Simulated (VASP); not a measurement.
Set up this calculation in VASP 6.6.1, as the native input.

- Task: single point
- Functional: PBE
- Potentials or basis: VASP PAW PBE potentials, release 64 (Mg_sv, O)
- Cutoff: 840 eV
- k mesh: 9 × 9 × 9
- Occupations: gaussian, width 0.1 eV
- Spin: no spin polarisation
- Dipole correction: no
- Further INCAR settings: ALGO = Normal; EDIFF = 1e-06; NBANDS = 15

The structure of MgO lies in POSCAR:

```
MgO
1.0
    0.0000000000      2.1080000000      2.1080000000
    2.1080000000      0.0000000000      2.1080000000
    2.1080000000      2.1080000000      0.0000000000
Mg O
1 1
Direct
    0.0000000000      0.0000000000      0.0000000000
    0.5000000000      0.5000000000      0.5000000000
```

One way to write it, as run:

INCAR

```
SYSTEM = MgO
PREC = Accurate ; ENCUT = 840
EDIFF = 1E-6 ; ISMEAR = 0
SIGMA = 0.1 ; LREAL = .False.
LASPH = .True. ; NELM = 120
ALGO = Normal ; ISIF = 2
LWAVE = .False. ; LCHARG = .True.
GGA = PE ; LELF = .True.
LVHAR = .True. ; NBANDS = 15
GGA_COMPAT = .False.
```

KPOINTS

```
regular mesh
0
Gamma
  9 9 9
  0 0 0
```

Potentials or basis: VASP PAW PBE potentials, release 64 (Mg_sv, O).

Launch:

```bash
$ cat potpaw_PBE.64/Mg_sv/POTCAR potpaw_PBE.64/O/POTCAR > POTCAR
$ mpirun -np 1 vasp_std > vasp.out
```

It gave:

```
Pressure               : 4.3 GPa
Band gap on the k mesh : 4.71 eV
```

Caveat: the cell stands under pressure.

Run time: 20 s on 1 thread of Intel(R) Xeon(R) Platinum 8375C CPU @ 2.90GHz (Ice Lake), on a shared host, peak memory 0.16 GiB.
